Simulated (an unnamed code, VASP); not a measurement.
## Two plane-wave programs on Si

The input INCAR:

```
SYSTEM = Si
  PREC = Accurate
  ENCUT = 520
  EDIFF = 1E-6
  ISMEAR = 0
  SIGMA = 0.2
  LREAL = .False.
  LASPH = .True.
  NELM = 60
  ALGO = Normal
  ISIF = 2
  LWAVE = .False.
  LCHARG = .False.
  GGA = PE
  NBANDS = 26
```

KPOINTS

```
Automatic mesh
0
Gamma
  4 4 4
  0 0 0
```

Contents of POSCAR:

```
Si
1.0
   -5.0285295790      0.0000000000      0.0000000000
    0.0000000000      5.0285295790      0.0000000000
    1.2571323948     -1.2571323948     -4.8130129339
Si
8
Direct
    0.6250000000      0.8750000000      0.5000000000
    0.6250000000      0.3750000000      0.5000000000
    0.1250000000      0.3750000000      0.5000000000
    0.1250000000      0.8750000000      0.5000000000
    0.7500000000      0.7500000000      0.0000000000
    0.7500000000      0.2500000000      0.0000000000
    0.2500000000      0.2500000000      0.0000000000
    0.2500000000      0.7500000000      0.0000000000
```

Input for the unnamed code:

```yaml
crystal:
  lattice:
    - [-5.028529579, 0.0, 0.0]
    - [0.0, 5.028529579, 0.0]
    - [1.2571323948, -1.2571323948, -4.8130129339]
  atoms:
    - { symbol: Si, position: [0.625, 0.875, 0.5] }
    - { symbol: Si, position: [0.625, 0.375, 0.5] }
    - { symbol: Si, position: [0.125, 0.375, 0.5] }
    - { symbol: Si, position: [0.125, 0.875, 0.5] }
    - { symbol: Si, position: [0.75, 0.75, 0.0] }
    - { symbol: Si, position: [0.75, 0.25, 0.0] }
    - { symbol: Si, position: [0.25, 0.25, 0.0] }
    - { symbol: Si, position: [0.25, 0.75, 0.0] }
basis:
  ecutwfc: 420
kpoints:
  mp_grid: { grid: [4, 4, 4] }
hamiltonian:
  xc: pbe
scf:
  occupations: { method: gaussian, width: 0.2 }
  lower_state_search: "off"
output:
  forces: true
  stress: true
  eigenvalues: true
```

Alike in both runs: task single point; functional PBE; k mesh 4 × 4 × 4; occupations gaussian, width 0.2 eV; no spin polarisation.

|  | VASP | unnamed code |
| --- | --- | --- |
| version | VASP 6.6.1 | unnamed code |
| potentials or method | VASP PAW PBE potentials, release 64 (Si) | scalar-relativistic, plane waves, PAW |
| plane-wave cutoff (eV) | 520 | 420 |
| valence electrons in the cell | 32 | 32 |

```csv
,VASP,unnamed code,unnamed code less VASP
gap on the k mesh at the Fermi level (eV),none,none,-
pressure (GPa),-0.6,-0.6,+0.05
"traceless stress, the component that is largest in VASP (GPa)",1.76,1.76,+0.001
```

A gap of «none» marks a metal or a gap that the smearing closes.

Run times:

- unnamed code: 5.2 s of wall time on 1 thread of an Arm Neoverse V1, started by `dft run input.yaml --threads 1 --pin off --max-ram 2560MiB --backend cpu --events-out ev --progress --plain --runs-dir out`.

Each run was timed once on a host shared with other jobs, which can slow it. A time includes anything else that the run computed. The unnamed code was a development build. These times show the scale of the cost.
